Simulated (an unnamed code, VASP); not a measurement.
## Two plane-wave programs on MgCd3O

Contents of INCAR:

```
SYSTEM = MgCd3O
  PREC = Accurate
  ENCUT = 600
  EDIFF = 1E-7
  ISMEAR = 0
  SIGMA = 0.1
  LREAL = .FALSE.
  LASPH = .TRUE.
  NELM = 120
  ALGO = Normal
  ISIF = 3
  LWAVE = .FALSE.
  LCHARG = .FALSE.
  GGA = PE
  IBRION = 2
  NSW = 90
  EDIFFG = -0.04
  GGA_COMPAT = .FALSE.
  NELMIN = 4
```

The input KPOINTS:

```
regular mesh
0
G
  4 4 4
  0 0 0
```

File POSCAR:

```
MgCd3O
1.0
    4.6321863100      0.0000000000      0.0000000000
    0.0000000000      4.6321863100      0.0000000000
    0.0000000000      0.0000000000      4.6321863100
Mg Cd O
1 3 1
Direct
    0.5000000000      0.5000000000      0.5000000000
    0.5000000000      0.0000000000      0.5000000000
    0.5000000000      0.5000000000      0.0000000000
    0.0000000000      0.5000000000      0.5000000000
    0.0000000000      0.0000000000      0.0000000000
```

Input for the unnamed code:

```yaml
crystal:
  lattice:
    - [4.63218631, 0.0, 0.0]
    - [0.0, 4.63218631, 0.0]
    - [0.0, 0.0, 4.63218631]
  atoms:
    - { symbol: Mg, position: [0.5, 0.5, 0.5] }
    - { symbol: Cd, position: [0.5, 0.0, 0.5] }
    - { symbol: Cd, position: [0.5, 0.5, 0.0] }
    - { symbol: Cd, position: [0.0, 0.5, 0.5] }
    - { symbol: O, position: [0.0, 0.0, 0.0] }
basis:
  ecutwfc: 420
kpoints:
  mp_grid: { grid: [4, 4, 4] }
hamiltonian:
  xc: pbe
scf:
  occupations: { method: gaussian, width: 0.1 }
  lower_state_search: "off"
output:
  forces: true
  stress: true
  eigenvalues: true
relax:
  adjacent_minimum: "off"
  f_tol: 0.04
  max_steps: 70
  cell: { stress_tol: 0.4 }
```

Change from the starting cell: species swapped into the CsHgBr3 type (Pm-3m, No. 221).

Alike in both runs: task relaxation of cell and atoms; functional PBE; k mesh 4 × 4 × 4; occupations gaussian, width 0.1 eV; no spin polarisation.

|  | VASP | unnamed code |
| --- | --- | --- |
| version | VASP 6.6.1 | unnamed code |
| potentials or method | VASP PAW PBE potentials, release 64 (Mg, Cd, O), cutoff 600 eV | scalar-relativistic, plane waves, PAW |
| valence electrons in the cell | 44 | 76 |

```csv
,VASP,unnamed code,unnamed code less VASP
"gap on the k mesh at the Fermi level, each at its own relaxed structure (eV)",none,none,-
relaxed volume (Å³/atom),30.66,31.07,+0.412
relaxed cell length with the largest relative difference (Å),5.352,5.376,+0.0239
```

A gap of «none» marks a metal or a gap that the smearing closes. VASP's potentials hold 44 valence electrons a cell and the unnamed code's 76, so a difference there can come from the potentials and not from the codes.

Noted on VASP's run: the volume moved by over 15 %.

Time and hardware:

|  | unnamed code | VASP |
| --- | --- | --- |
| wall time | 58 s | not given |
| run on | 1 thread | 1 core |
| processor | Intel Xeon at 2.5 GHz (Skylake/Cascade Lake) | Intel Xeon 8259CL |
| launch command | `dft run input.yaml --threads 1 --pin off --max-ram 2560MiB --backend cpu --events-out ev --progress --plain --runs-dir out` | `mpirun -np 1 vasp_std > vasp.out` |

Each run was timed once on a host shared with other jobs, which can slow it. The unnamed code's time covers its whole relaxation, of 8 steps. The unnamed code was a development build. These times show the scale of the cost.
